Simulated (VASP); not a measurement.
# Al2Ni in VASP: a series of runs, part 2 of 2

VASP 6.6.1. Earlier steps stand in the parts before.

**3. Single point, PBE, collinear spin, ferromagnetic start**

This run uses another cell than the first one, of 13.76 Å³/atom.

The input, INCAR:

```
SYSTEM = Al2Ni
PREC     = Accurate       ! precision mode
ENCUT    = 520            ! plane-wave cutoff, eV
EDIFF    = 1E-7           ! SCF threshold, eV
ISMEAR   = 0              ! smearing method
SIGMA    = 0.1            ! smearing width, eV
LREAL    = .FALSE.        ! projectors in reciprocal space
LASPH    = .TRUE.         ! aspherical terms in the spheres
NELM     = 150            ! most SCF steps
ALGO     = Normal         ! electronic algorithm
ISIF     = 2              ! what is computed and relaxed
LWAVE    = .FALSE.        ! write WAVECAR
LCHARG   = .FALSE.        ! write CHGCAR
ISPIN    = 2              ! spin polarisation
MAGMOM   = 0 0 2          ! initial moments
LORBIT   = 11             ! projections on sites
LMAXMIX  = 4              ! l up to which the mixer works
GGA      = PE             ! functional
NBANDS   = 19             ! bands
```

The input, KPOINTS:

```
Automatic mesh
0
G
  6 6 4
  0 0 0
```

The input, POSCAR:

```
Al2Ni
1.0
    2.6899340500      0.0000000000      0.0000000000
   -1.3449670200      2.3295512200      0.0000000000
    0.0000000000      0.0000000000      6.5889658600
Al Ni
2 1
Direct
    0.3333333300      0.6666666700      0.6666666700
    0.6666666700      0.3333333300      0.3333333300
    0.0000000000      0.0000000000      0.0000000000
```

Potentials or basis: VASP PAW PBE potentials, release 64 (Al, Ni).

Started as:

```sh
> cat potpaw_PBE.64/Al/POTCAR potpaw_PBE.64/Ni/POTCAR > POTCAR
> mpirun -np 1 vasp_std > vasp.out
```

OUTCAR:

```text
SYSTEM = Al2Ni
   PREC = Accurate
   ENCUT = 520
   EDIFF = 1E-7
   ISMEAR = 0
   LREAL = .FALSE.
   LASPH = .TRUE.
   NELM = 150
   ISIF = 2
   ISPIN = 2
   LORBIT = 11
   GGA = PE

 ion  position               nearest neighbor table
   1  0.333  0.667  0.667-   3 2.69   3 2.69   3 2.69   2 2.69   2 2.69   2 2.69
   2  0.667  0.333  0.333-   3 2.69   3 2.69   3 2.69   1 2.69   1 2.69   1 2.69
   3  0.000  0.000  0.000-   1 2.69   2 2.69   1 2.69   2 2.69   2 2.69   1 2.69

  LATTYP: Found a hexagonal cell.
 ALAT       =     2.6899340500
 C/A-ratio  =     2.4494897412

  Lattice vectors:

 A1 = (   2.6899340500,   0.0000000000,   0.0000000000)
 A2 = (  -1.3449670200,   2.3295512200,   0.0000000000)
 A3 = (   0.0000000000,   0.0000000000,   6.5889658600)

Analysis of symmetry for initial positions (statically):
=====================================================================
 Subroutine PRICEL returns:
 Original cell was already a primitive cell.

 Routine SETGRP: Setting up the symmetry group for a
 hexagonal supercell.

 Subroutine GETGRP returns: Found 12 space group operations
 (whereof 12 operations were pure point group operations)
 out of a pool of 24 trial point group operations.

The static configuration has the point symmetry D_3d.

Analysis of symmetry for dynamics (positions and initial velocities):
=====================================================================
 Subroutine PRICEL returns:
 Original cell was already a primitive cell.

 Routine SETGRP: Setting up the symmetry group for a
 hexagonal supercell.

 Subroutine GETGRP returns: Found 12 space group operations
 (whereof 12 operations were pure point group operations)
 out of a pool of 24 trial point group operations.

The dynamic configuration has the point symmetry D_3d.

Analysis of structural, dynamic, and magnetic symmetry:
=====================================================================
 Subroutine PRICEL returns:
 Original cell was already a primitive cell.

 Routine SETGRP: Setting up the symmetry group for a
 hexagonal supercell.

 Subroutine GETGRP returns: Found 12 space group operations
 (whereof 12 operations were pure point group operations)
 out of a pool of 24 trial point group operations.

The overall configuration has the point symmetry D_3d.

 Subroutine INISYM returns: Found 12 space group operations
 (whereof 12 operations are pure point group operations),
 and found     1 'primitive' translations

----------------------------------------------------------------------------------------

                                     Primitive cell

  volume of cell :      41.2887

  direct lattice vectors                    reciprocal lattice vectors
     2.689934050  0.000000000  0.000000000     0.371756326  0.214633614  0.000000000
    -1.344967020  2.329551220  0.000000000     0.000000000  0.429267230  0.000000000
     0.000000000  0.000000000  6.588965860     0.000000000  0.000000000  0.151768885

  length of vectors
     2.689934050  2.689934046  6.588965860     0.429267230  0.429267230  0.151768885

[... 75 lines left out ...]
   ISPIN  =      2    spin polarized calculation?
   LNONCOLLINEAR =      F non collinear calculations
   LSORBIT =      F    spin-orbit coupling
   LASPH  =      T    aspherical Exc in radial PAW
   ENCUT  =  520.0 eV  38.22 Ry    6.18 a.u.   5.00  5.00 12.25*2*pi/ulx,y,z
   NELM   =    150;   NELMIN=  2; NELMDL= -5     # of ELM steps
   EDIFF  = 0.1E-06   stopping-criterion for ELM
   LREAL  =      F    real-space projection
   EDIFFG = 0.1E-05   stopping-criterion for IOM
   NSW    =      0    number of steps for IOM
   IBRION =     -1    ionic relax: 0-MD 1-quasi-New 2-CG
   NFREE  =      0    steps in history (QN), initial steepest desc. (CG)
   ISIF   =      2    stress and relaxation
   ISYM   =      2    0-nonsym 1-usesym 2-fastsym
   POTIM  = 0.5000    time-step for ionic-motion
   TEBEG  =    0.0;   TEEND  =   0.0 temperature during run
   PSTRESS=    0.0 pullay stress
   NELECT =      16.0000    total number of electrons
   NUPDOWN=      -1.0000    fix difference up-down
   EMIN   =  10.00;   EMAX   =-10.00  energy-range for DOS
   EFERMI =   0.00;   METHOD = LEGACY
   ISMEAR =     0;   SIGMA  =   0.10  broadening in eV -4-tet -1-fermi 0-gaus
   EFERMI_NEDOS =   21; number of points for ismear=-14 and -15
   IALGO  =     38    algorithm
   IMIX   =      4    mixing-type and parameters
     AMIX     =   0.40;   BMIX     =  1.00
     AMIX_MAG =   1.60;   BMIX_MAG =  1.00
  volume/ion in A,a.u.               =      13.76        92.88
  Fermi-wavevector in a.u.,A,eV,Ry     =   1.193542  2.255468 19.382084  1.424543
  Thomas-Fermi vector in A             =   2.329554
   LORBIT       =     11    0 simple, 1 ext, 2 COOP (PROOUT), +10 PAW based schemes
   GGA     = PE    functional components
   LHFCALC =     F    Hartree Fock is set to
   AEXX    =    0.0000 exact exchange contribution
   IVDW    =     0    specifies the selected vdW correction
   LEPSILON=     F    determine dielectric tensor
   LRPA    =     F    only Hartree local field effects (RPA)
 spin polarized calculation
 Gauss-broadening in eV      SIGMA  =   0.10
  energy-cutoff  :      520.00
  volume of cell :       41.29
 maximum number of plane-waves:      1138
   NGX =  9   NGY =  9   NGZ = 25

 number of electron      15.9999987 magnetization      -0.0001599

 number of electron      15.9999987 magnetization       0.0009680

 Free energy of the ion-electron system (eV)
  ---------------------------------------------------
  ext. energy  EPLUGINS =         0.00000000
  ---------------------------------------------------
  free energy    TOTEN  =       -13.45056748 eV

  energy without entropy =      -13.44136267  energy(sigma->0) =      -13.44596507

 E-fermi :   8.7151     XC(G=0): -11.2205

 val. band max:        8.6640461085   @ k =   0.5000  -0.0000   0.2500
 cond. band min:       8.7417920726   @ k =   0.1667   0.1667   0.5000
 fundamental gap:      0.0777459640
 Fermi energy:         8.7150702025

 spin component 1

 k-point     1 :       0.0000    0.0000    0.0000
  band No.  band energies     occupation
      1      -2.6578      1.00000
      2       0.8852      1.00000
      3       2.1734      1.00000
      4       6.2520      1.00000
      5       7.3513      1.00000
      6       7.3513      1.00000
[... 504 lines left out ...]
      5       6.4650      1.00000
      6       6.4650      1.00000
[... 11 lines left out ...]
     18      26.5450      0.00000
     19      26.5450      0.00000
 Fermi energy:         8.7150702025

 spin component 2

 k-point     1 :       0.0000    0.0000    0.0000
  band No.  band energies     occupation
      1      -2.6578      1.00000
      2       0.8852      1.00000
      3       2.1733      1.00000
      4       6.2528      1.00000
      5       7.3526      1.00000
      6       7.3526      1.00000
[... 505 lines left out ...]
      6       6.4657      1.00000
[... 11 lines left out ...]
     18      26.5449      0.00000
     19      26.5449      0.00000

------------------------ aborting loop because EDIFF is reached ----------------------------------------

  FORCE on cell =-STRESS in cart. coord.  units (eV):
  Direction    XX          YY          ZZ          XY          YZ          ZX
  --------------------------------------------------------------------------------------
  -------------------------------------------------------------------------------------
  Total        1.6364523      1.6364523     -2.8755357      0.0000000     -0.0000000     -0.0000000
  in kB       63.5013249     63.5013248   -111.5830410      0.0000001     -0.0000000     -0.0000000
  external PRESSURE =       5.1398696 kB  Pullay stress =       0.0000000 kB

 VOLUME and BASIS-vectors are now :
 -----------------------------------------------------------------------------
  energy-cutoff  :      520.00
  volume of cell :       41.29
      direct lattice vectors                 reciprocal lattice vectors
     2.689934050  0.000000000  0.000000000     0.371756326  0.214633614  0.000000000
    -1.344967020  2.329551220  0.000000000     0.000000000  0.429267230  0.000000000
     0.000000000  0.000000000  6.588965860     0.000000000  0.000000000  0.151768885

 POSITION                                       TOTAL-FORCE (eV/Angst)
 -----------------------------------------------------------------------------------
     -0.00000      1.55303      4.39264         0.000000      0.000000      1.710182
      1.34497      0.77652      2.19632        -0.000000     -0.000000     -1.710182
      0.00000      0.00000      0.00000         0.000000      0.000000      0.000000
 -----------------------------------------------------------------------------------
    total drift:                               -0.000000     -0.000000      0.000000

  FREE ENERGIE OF THE ION-ELECTRON SYSTEM (eV)
  ---------------------------------------------------
  free  energy   TOTEN  =       -13.4505674776 eV

  energy  without entropy=      -13.4413626662  energy(sigma->0) =      -13.44596507

 total charge

# of ion       s       p       d       tot
------------------------------------------
    1        0.421   0.394   0.000   0.815
    2        0.421   0.394   0.000   0.815
    3        0.414   0.386   8.353   9.154
--------------------------------------------------
tot          1.257   1.173   8.353  10.784

 magnetization (x)

# of ion       s       p       d       tot
------------------------------------------
    1        0.000  -0.000   0.000   0.000
    2        0.000  -0.000   0.000   0.000
    3       -0.000  -0.000   0.001   0.001
--------------------------------------------------
tot          0.000  -0.000   0.001   0.001
```

It took 54 s on 1 thread of Intel Xeon Platinum 8488C (Sapphire Rapids), shared host; peak memory 0.18 GiB.

Results:

| Item | Value |
| --- | --- |
| Free energy | -13.4506 eV |
| Pressure | 0.5 GPa |
| Largest force | 1.710 eV/Å |
| Band gap on the k mesh | zero (filled and empty bands overlap) |
| Net moment | 0.00 μB per cell |
| Valence electrons inside the program's atomic spheres | Al 0.81; Ni 9.15 |

Forces on the atoms (eV/Å):
```
Al   0.000  0.000  1.710
Al   0.000  0.000 -1.710
Ni   0.000  0.000  0.000
```

Stress tensor (GPa, compression positive):
```
  6.35   0.00   0.00
  0.00   6.35   0.00
  0.00   0.00 -11.16
```

Caveat: the k points lie up to 0.45 Å⁻¹ apart, too coarse for converged energies and pressures of a metal; forces of over 1 eV/Å act on the atoms, so gaps and moduli don't describe the material at rest.

**4. Single point, PBE, collinear spin, ferromagnetic start**

The input, INCAR:

```
SYSTEM = Al2Ni
ALGO = Fast
EDIFF = 1E-7
ENCUT = 520
GGA = PE
ISIF = 2
ISMEAR = 0
ISPIN = 2
LASPH = .TRUE.
LCHARG = .FALSE.
LMAXMIX = 4
LORBIT = 11
LREAL = .FALSE.
LWAVE = .FALSE.
MAGMOM = 0 0 2
NBANDS = 19
NELM = 150
PREC = Accurate
SIGMA = 0.1
```

The input, KPOINTS:

```
k-points
0
G
  6 6 4
  0 0 0
```

The input, POSCAR:

```
Al2Ni
1.0
    2.8190559437     -0.0000000030      0.0000000000
   -1.4095279692      2.4413740634      0.0000000000
    0.0000000000      0.0000000000      6.0438254716
Al Ni
2 1
Direct
    0.3333333333      0.6666666667      0.6895885876
    0.6666666667      0.3333333333      0.3104114124
    0.0000000000      0.0000000000      0.0000000000
```

Started as:

```sh
> cat potpaw_PBE.64/Al/POTCAR potpaw_PBE.64/Ni/POTCAR > POTCAR
> mpirun -np 1 vasp_std > vasp.out
```

Wall time 60 s (1 thread of Intel Xeon Platinum 8488C (Sapphire Rapids), shared host); peak memory 0.19 GiB.

Results (log left out):

```
Free energy                                           : -13.9595 eV
Pressure                                              : 0.2 GPa
Largest force                                         : 0.015 eV/Å
Band gap on the k mesh                                : zero (filled and empty bands overlap)
Net moment                                            : 0.00 μB per cell
Valence electrons inside the program's atomic spheres : Al 0.80; Ni 9.33
```

Forces in eV/Å, atoms in the order of the input:
```
Al   0.000  0.000  0.015
Al   0.000  0.000 -0.015
Ni   0.000  0.000  0.000
```

Stress tensor (GPa, compression positive):
```
 0.37  0.00  0.00
 0.00  0.37  0.00
 0.00  0.00 -0.15
```

Levels at points of the mesh, in eV from the Fermi level:
Spin up:
```tsv
k point	band 5	band 6	band 7	band 8	band 9	band 10	band 11	band 12
(0.00, 0.00, 0.00)	-1.71	-1.71	-1.39	-1.39	4.63	6.96	11.74	11.74
(0.50, 0.00, 0.00)	-1.70	-1.58	-1.13	-0.60	-0.40	1.76	2.16	6.44
(0.00, 0.00, 0.50)	-1.71	-1.71	-1.39	-1.39	0.80	11.65	12.03	12.03
(0.50, 0.00, 0.50)	-2.57	-1.97	-1.71	-0.60	0.41	3.50	4.73	5.54
```
Spin down:
| k point | band 5 | band 6 | band 7 | band 8 | band 9 | band 10 | band 11 | band 12 |
| --- | --- | --- | --- | --- | --- | --- | --- | --- |
| (0.00, 0.00, 0.00) | -1.71 | -1.71 | -1.39 | -1.39 | 4.63 | 6.96 | 11.74 | 11.74 |
| (0.50, 0.00, 0.00) | -1.70 | -1.58 | -1.13 | -0.60 | -0.40 | 1.76 | 2.16 | 6.44 |
| (0.00, 0.00, 0.50) | -1.71 | -1.71 | -1.39 | -1.39 | 0.80 | 11.65 | 12.03 | 12.03 |
| (0.50, 0.00, 0.50) | -2.57 | -1.97 | -1.71 | -0.60 | 0.41 | 3.50 | 4.73 | 5.54 |

Caveat: the k points lie up to 0.43 Å⁻¹ apart, too coarse for converged energies and pressures of a metal.

**5. Single point, PBE**

The input, INCAR:

```
  PREC = Accurate
  ENCUT = 520
  EDIFF = 1E-6
  ISMEAR = 0
  SIGMA = 0.2
  LREAL = F
  LASPH = T
  NELM = 80
  ALGO = Fast
  ISIF = 2
  LWAVE = F
  LCHARG = F
  GGA = PE
  NBANDS = 25
```

The input, KPOINTS:

```
Automatic mesh
0
Gamma
  8 4 4
```

The input, POSCAR:

```
Al2Ni
1.0
    2.7586878215     -0.0002344821      0.0005862002
    0.0030705111      4.9810865878     -0.0130932516
    0.0002430655     -0.0151238177      6.0888094037
Al Ni
4 2
Direct
    1.0001411770      0.3258635226      0.6936270902
    0.5003426694      0.8258266928      0.6936302287
    0.4998795916      0.1741745104      0.3063728454
    0.9996552488      0.6741509982      0.3063737988
    1.0000682715     -0.0000167741     -0.0000028041
    0.4999130417      0.5000010503     -0.0000011589
```

Started as:

```sh
> cat potpaw_PBE.64/Al/POTCAR potpaw_PBE.64/Ni/POTCAR > POTCAR
> mpirun -np 1 vasp_std > vasp.out
```

It took 3 min on 1 thread of Intel Xeon Platinum 8488C (Sapphire Rapids), shared host; peak memory 0.28 GiB.

It converged, with:

```yaml
Free_energy: -27.7730 eV
Pressure: 0.1 GPa
Largest_force: 0.012 eV/Å
Band_gap_on_the_k_mesh: zero (bands 16 and 17 overlap by 1.21 eV)
```

Forces on the atoms (eV/Å):
```
Al   0.001 -0.001  0.012
Al  -0.001  0.001  0.012
Al  -0.001 -0.001 -0.012
Al   0.001  0.000 -0.012
Ni   0.000  0.001  0.000
Ni   0.000  0.000  0.000
```

Stress tensor (GPa, compression positive):
```
-0.12 -0.01 -0.01
-0.01  0.08 -0.01
-0.01 -0.01  0.33
```

Levels at points of the mesh, in eV from the Fermi level:
```tsv
k point	band 14	band 15	band 16	band 17	band 18	band 19
(0.00, 0.00, 0.00)	-1.44	-1.24	-0.83	-0.70	1.40	1.86
(0.50, 0.00, 0.00)	-1.19	0.06	0.07	0.50	0.50	0.55
(0.00, 0.50, 0.00)	-1.62	-1.20	-1.20	2.61	2.61	5.76
(0.50, 0.50, 0.00)	-1.21	-0.68	-0.68	-0.35	-0.34	1.70
(0.00, 0.00, 0.50)	-1.54	-1.44	-0.70	0.17	0.55	3.26
(0.50, 0.00, 0.50)	-0.52	0.21	0.21	0.71	0.71	2.06
(0.00, 0.50, 0.50)	-1.20	-0.33	-0.33	1.29	1.29	3.29
(0.50, 0.50, 0.50)	-1.86	-0.68	-0.68	0.36	0.37	3.41
```

Spin polarisation is off, so any magnetic state and its effect on volume and gap are missing.
